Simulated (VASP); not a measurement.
# Si2W (I4/mmm) in VASP: settings compared

The runs below take Si2W through relaxation of cell and atoms, single point, with RPBE, revPBE, BLYP, PBEsol.

Program: VASP 6.6.1. These are calculated values, not measurements. Logs are shortened: lines on timing, memory, paths and dates and some standing lists are left out, and cuts for length are marked.

## (1) The cell of the first run

Symmetry: I4/mmm, No. 139, tetragonal system. Conventional cell: a = 3.214 Å, b = 3.214 Å, c = 7.830 Å, α = 90.00°, β = 90.00°, γ = 90.00°. W (site symmetry 4/mmm) has 10 Si at 2.62 Å and 4 W at 3.21 Å within 3.4 Å. Si (site symmetry 4mm) has 9 Si at 2.59 to 3.21 Å and 5 W at 2.62 Å within 3.4 Å.

## (2) Relaxation of cell and atoms, RPBE

File INCAR:

```
SYSTEM = Si2W
PREC     = Accurate       ! precision mode
ENCUT    = 600            ! plane-wave cutoff, eV
EDIFF    = 1E-6           ! SCF threshold, eV
ISMEAR   = -1             ! smearing method
SIGMA    = 0.05           ! smearing width, eV
LREAL    = .FALSE.        ! projectors in reciprocal space
LASPH    = .TRUE.         ! aspherical terms in the spheres
NELM     = 80             ! most SCF steps
ALGO     = Normal         ! electronic algorithm
ISIF     = 3              ! what is computed and relaxed
LWAVE    = .FALSE.        ! write WAVECAR
LCHARG   = .FALSE.        ! write CHGCAR
GGA      = RP             ! functional
IBRION   = 2              ! ionic algorithm
NSW      = 60             ! ionic steps
EDIFFG   = -0.01          ! ionic threshold
```

File KPOINTS:

```
regular mesh
0
G
  12 12 12
  0 0 0
```

File POSCAR:

```
Si2W
1.0
   -1.6069000000      1.6069000000      3.9149500000
    1.6069000000     -1.6069000000      3.9149500000
    1.6069000000      1.6069000000     -3.9149500000
W Si
1 2
Direct
    0.0000000000      0.0000000000      0.0000000000
    0.6653000000      0.6653000000      0.0000000000
    0.3347000000      0.3347000000      0.0000000000
```

Potentials or basis: VASP PAW PBE potentials, release 64 (W_sv, Si).

On the command line:

```console
cat potpaw_PBE.64/W_sv/POTCAR potpaw_PBE.64/Si/POTCAR > POTCAR
mpirun -np 1 vasp_std > vasp.out
```

OUTCAR:

```text
SYSTEM = Si2W
   PREC = Accurate
   ENCUT = 600
   EDIFF = 1E-6
   ISMEAR = -1
   LREAL = .FALSE.
   LASPH = .TRUE.
   NELM = 80
   ISIF = 3
   GGA = RP
   IBRION = 2
   NSW = 60
   EDIFFG = -0.01

 ion  position               nearest neighbor table
   1  0.000  0.000  0.000-   2 2.62   2 2.62   2 2.62   3 2.62   2 2.62   3 2.62   3 2.62   3 2.62
                             2 2.62   3 2.62
   2  0.665  0.665  0.000-   3 2.59   1 2.62   1 2.62   1 2.62   1 2.62   1 2.62   3 2.63   3 2.63
                             3 2.63   3 2.63
   3  0.335  0.335  0.000-   2 2.59   1 2.62   1 2.62   1 2.62   1 2.62   1 2.62   2 2.63   2 2.63
                             2 2.63   2 2.63

  LATTYP: Found a body centered tetragonal cell.
 ALAT       =     3.2138000000
 C/A-ratio  =     2.4363370465

  Lattice vectors:

 A1 = (  -1.6069000000,   1.6069000000,   3.9149500000)
 A2 = (   1.6069000000,  -1.6069000000,   3.9149500000)
 A3 = (   1.6069000000,   1.6069000000,  -3.9149500000)

Analysis of symmetry for initial positions (statically):
=====================================================================
 Subroutine PRICEL returns:
 Original cell was already a primitive cell.

 Routine SETGRP: Setting up the symmetry group for a
 body centered tetragonal supercell.

 Subroutine GETGRP returns: Found 16 space group operations
 (whereof 16 operations were pure point group operations)
 out of a pool of 16 trial point group operations.

The static configuration has the point symmetry D_4h.

Analysis of symmetry for dynamics (positions and initial velocities):
=====================================================================
 Subroutine PRICEL returns:
 Original cell was already a primitive cell.

 Routine SETGRP: Setting up the symmetry group for a
 body centered tetragonal supercell.

 Subroutine GETGRP returns: Found 16 space group operations
 (whereof 16 operations were pure point group operations)
 out of a pool of 16 trial point group operations.

The dynamic configuration has the point symmetry D_4h.

 Subroutine INISYM returns: Found 16 space group operations
 (whereof 16 operations are pure point group operations),
 and found     1 'primitive' translations

----------------------------------------------------------------------------------------

                                     Primitive cell

  volume of cell :      40.4356

  direct lattice vectors                    reciprocal lattice vectors
    -1.606900000  1.606900000  3.914950000     0.000000000  0.311158131  0.127715552
     1.606900000 -1.606900000  3.914950000     0.311158131  0.000000000  0.127715552
     1.606900000  1.606900000 -3.914950000     0.311158131  0.311158131  0.000000000

  length of vectors
     4.526708376  4.526708376  4.526708376     0.336348992  0.336348992  0.440044048

  position of ions in fractional coordinates (direct lattice)
     0.000000000  0.000000000  0.000000000
     0.665300000  0.665300000  0.000000000
     0.334700000  0.334700000  0.000000000

  ion indices of the primitive-cell ions
   primitive index   ion index
                 1           1
                 2           2
                 3           3

----------------------------------------------------------------------------------------

 KPOINTS: regular mesh

Automatic generation of k-mesh.
 Grid dimensions read from file:
 generate k-points for:   12   12   12

 Generating k-lattice:

  Cartesian coordinates                     Fractional coordinates (reciprocal lattice)
     0.000000000  0.025929844  0.010642963     0.083333333  0.000000000  0.000000000
     0.025929844  0.000000000  0.010642963     0.000000000  0.083333333  0.000000000
     0.025929844  0.025929844  0.000000000     0.000000000  0.000000000  0.083333333

  Length of vectors
     0.028029083  0.028029083  0.036670337

  Shift w.r.t. Gamma in fractional coordinates (k-lattice)
     0.000000000  0.000000000  0.000000000

 Subroutine IBZKPT returns following result:
 ===========================================

 Found    163 irreducible k-points:

 Following reciprocal coordinates:
            Coordinates               Weight
  0.000000  0.000000  0.000000      1.000000
  0.083333  0.000000  0.000000      8.000000
  0.166667 -0.000000  0.000000      8.000000
  0.250000  0.000000  0.000000      8.000000
  0.333333  0.000000  0.000000      8.000000
  0.416667  0.000000  0.000000      8.000000
[... 16 lines left out ...]
  0.500000  0.166667 -0.000000     16.000000
 -0.416667  0.166667  0.000000     16.000000
 [... further k-points ...]
   k-points           NKPTS =    163   k-points in BZ     NKDIM =    163   number of bands    NBANDS=     15
   number of dos      NEDOS =    301   number of ions     NIONS =      3
   total plane-waves  NPLWV =  46656
   dimension x,y,z NGX =    36 NGY =   36 NGZ =   36
   dimension x,y,z NGXF=    72 NGYF=   72 NGZF=   72
   ions per type =               1   2
   NGX,Y,Z   is equivalent  to a cutoff of  13.22, 13.22, 13.22 a.u.
   NGXF,Y,Z  is equivalent  to a cutoff of  26.44, 26.44, 26.44 a.u.
 SYSTEM =  Si2W
   PREC   = accura    normal or accurate (medium, high low for compatibility)
   ISTART =      0    job   : 0-new  1-cont  2-samecut
   ICHARG =      2    charge: 1-file 2-atom 10-const
   ISPIN  =      1    spin polarized calculation?
   LNONCOLLINEAR =      F non collinear calculations
   LSORBIT =      F    spin-orbit coupling
   LASPH  =      T    aspherical Exc in radial PAW
   ENCUT  =  600.0 eV  44.10 Ry    6.64 a.u.   9.04  9.04  9.04*2*pi/ulx,y,z
   NELM   =     80;   NELMIN=  2; NELMDL= -5     # of ELM steps
   EDIFF  = 0.1E-05   stopping-criterion for ELM
   LREAL  =      F    real-space projection
   EDIFFG = -.1E-01   stopping-criterion for IOM
   NSW    =     60    number of steps for IOM
   IBRION =      2    ionic relax: 0-MD 1-quasi-New 2-CG
   NFREE  =      1    steps in history (QN), initial steepest desc. (CG)
   ISIF   =      3    stress and relaxation
   ISYM   =      2    0-nonsym 1-usesym 2-fastsym
   POTIM  = 0.5000    time-step for ionic-motion
   TEBEG  =    0.0;   TEEND  =   0.0 temperature during run
   PSTRESS=    0.0 pullay stress
   NELECT =      22.0000    total number of electrons
   NUPDOWN=      -1.0000    fix difference up-down
   EMIN   =  10.00;   EMAX   =-10.00  energy-range for DOS
   EFERMI =   0.00;   METHOD = LEGACY
   ISMEAR =    -1;   SIGMA  =   0.05  broadening in eV -4-tet -1-fermi 0-gaus
   EFERMI_NEDOS =   21; number of points for ismear=-14 and -15
   IALGO  =     38    algorithm
   IMIX   =      4    mixing-type and parameters
     AMIX     =   0.40;   BMIX     =  1.00
     AMIX_MAG =   1.60;   BMIX_MAG =  1.00
  volume/ion in A,a.u.               =      13.48        90.96
  Fermi-wavevector in a.u.,A,eV,Ry     =   1.336476  2.525573 24.302284  1.786167
  Thomas-Fermi vector in A             =   2.465099
   LORBIT       =      0    0 simple, 1 ext, 2 COOP (PROOUT), +10 PAW based schemes
   GGA     = RP    functional components
   LHFCALC =     F    Hartree Fock is set to
   AEXX    =    0.0000 exact exchange contribution
   IVDW    =     0    specifies the selected vdW correction
   LEPSILON=     F    determine dielectric tensor
   LRPA    =     F    only Hartree local field effects (RPA)
 conjugate gradient relaxation of ions
 non-spin polarized calculation
  energy-cutoff  :      600.00
  volume of cell :       40.44
 maximum number of plane-waves:      1372
   NGX = 19   NGY = 19   NGZ = 19

--------------------------------------- Ionic step        1  -------------------------------------------

 number of electron      21.9999999 magnetization

 Free energy of the ion-electron system (eV)
  ---------------------------------------------------
  ext. energy  EPLUGINS =         0.00000000
  ---------------------------------------------------
  free energy    TOTEN  =       -23.63658227 eV

  energy without entropy =      -23.63463279  energy(sigma->0) =      -23.63560753

------------------------ aborting loop because EDIFF is reached ----------------------------------------

  FORCE on cell =-STRESS in cart. coord.  units (eV):
  Direction    XX          YY          ZZ          XY          YZ          ZX
  --------------------------------------------------------------------------------------
  -------------------------------------------------------------------------------------
  Total        1.4221589      1.4221589      1.5744910      0.0000000      0.0000000      0.0000000
  in kB       56.3501143     56.3501143     62.3859576      0.0000000      0.0000000      0.0000000
  external PRESSURE =      58.3620621 kB  Pullay stress =       0.0000000 kB
[... 170 lines left out ...]
  energy  without entropy=      -23.6533997663  energy(sigma->0) =      -23.65441823

--------------------------------------- Ionic step        6  -------------------------------------------

 number of electron      22.0000000 magnetization

 Free energy of the ion-electron system (eV)
  ---------------------------------------------------
  ext. energy  EPLUGINS =         0.00000000
  ---------------------------------------------------
  free energy    TOTEN  =       -23.65544485 eV

  energy without entropy =      -23.65341303  energy(sigma->0) =      -23.65442894

 E-fermi :  11.6977     XC(G=0): -12.3801

 val. band max:       11.6483400924   @ k =  -0.3333  -0.4167   0.3333
 cond. band min:      11.7096822041   @ k =  -0.4167  -0.4167   0.3333
 fundamental gap:      0.0613421117
 Fermi energy:        11.6977283319

 k-point     1 :       0.0000    0.0000    0.0000
  band No.  band energies     occupation
      1     -62.2487      2.00000
      2     -26.4784      2.00000
      3     -26.4743      2.00000
      4     -26.4743      2.00000
      5      -2.1867      2.00000
      6       4.9959      2.00000
      7       7.9381      2.00000
      8       8.4996      2.00000
      9       8.9071      2.00000
     10       8.9071      2.00000
     11      12.2790      0.00002
     12      14.2912      0.00000
     13      14.6430      0.00000
     14      14.6890      0.00000
     15      14.6890      0.00000
[... 397 lines left out ...]
 k-point    24 :      -0.4167    0.1667    0.0000
  band No.  band energies     occupation
      1     -62.2410      2.00000
      2     -26.6492      2.00000
      3     -26.5045      2.00000
      4     -26.4588      2.00000
      5       0.8335      2.00000
      6       3.4940      2.00000
      7       6.0392      2.00000
      8       7.2188      2.00000
      9       8.8806      2.00000
     10       9.3556      2.00000
     11       9.5252      2.00000
     12      13.7080      0.00000
     13      14.2890      0.00000
     14      14.9903      0.00000
     15      16.2930      0.00000

 [... further k-points ...]

------------------------ aborting loop because EDIFF is reached ----------------------------------------

  FORCE on cell =-STRESS in cart. coord.  units (eV):
  Direction    XX          YY          ZZ          XY          YZ          ZX
  --------------------------------------------------------------------------------------
  -------------------------------------------------------------------------------------
  Total        0.0124049      0.0124049      0.0191454      0.0000000      0.0000000      0.0000000
  in kB        0.4792660      0.4792660      0.7396847      0.0000000      0.0000000      0.0000000
  external PRESSURE =       0.5660722 kB  Pullay stress =       0.0000000 kB
[... 18 lines left out ...]
  FREE ENERGIE OF THE ION-ELECTRON SYSTEM (eV)
  ---------------------------------------------------
  free  energy   TOTEN  =       -23.6554448501 eV

  energy  without entropy=      -23.6534130307  energy(sigma->0) =      -23.65442894

 reached required accuracy - stopping structural energy minimisation
```

It took 11 min on 1 thread of AMD EPYC 7R43 (Zen 3), shared host; peak memory 0.26 GiB.

Results:

| Property | Result |
| --- | --- |
| Free energy | -23.6554 eV |
| Relaxed volume | 13.82 Å³/atom |
| Relaxed cell | a = 4.564 Å, b = 4.564 Å, c = 4.564 Å, α = 138.40°, β = 138.40°, γ = 60.29° |
| Space group after relaxing (to 0.1 Å) | I4/mmm (No. 139) |
| Energy gained by relaxing | 6.3 meV/atom |
| Ionic steps | 6 |
| Pressure after relaxing | 0.1 GPa |
| Largest force after relaxing | 0.003 eV/Å |
| Band gap on the k mesh | zero (bands 11 and 12 overlap by 1.26 eV) |

Forces on the atoms (eV/Å):
```
W    0.000  0.000  0.000
Si   0.000  0.000  0.003
Si   0.000  0.000 -0.003
```

The path:
```tsv
step	energy change (eV)	largest force (eV/Å)	pressure (GPa)	volume (Å³)
1	0.0000	0.1167	5.84	40.44
2	0.0368	0.1650	-8.78	43.38
3	-0.0188	0.0054	-0.06	41.49
4	-0.0188	0.0073	0.04	41.46
5	-0.0189	0.0018	0.06	41.47
6	-0.0189	0.0034	0.06	41.47
```

Final structure:
```
W Si
1.0
    -1.62069    1.62069    3.94702
     1.62069   -1.62069    3.94702
     1.62069    1.62069   -3.94702
W Si
1 2
Direct
  0.00000 0.00000 0.00000
  0.66559 0.66559 0.00000
  0.33441 0.33441 0.00000
```

Caveat: the PAW data sets were made with another functional, which shifts forces and pressure a little; spin-orbit coupling is left out, which moves the levels of the heavy elements.

(Part 1 of 3 ends here.)

The gap in the log of VASP goes by the Fermi energy; the results here count the filled bands.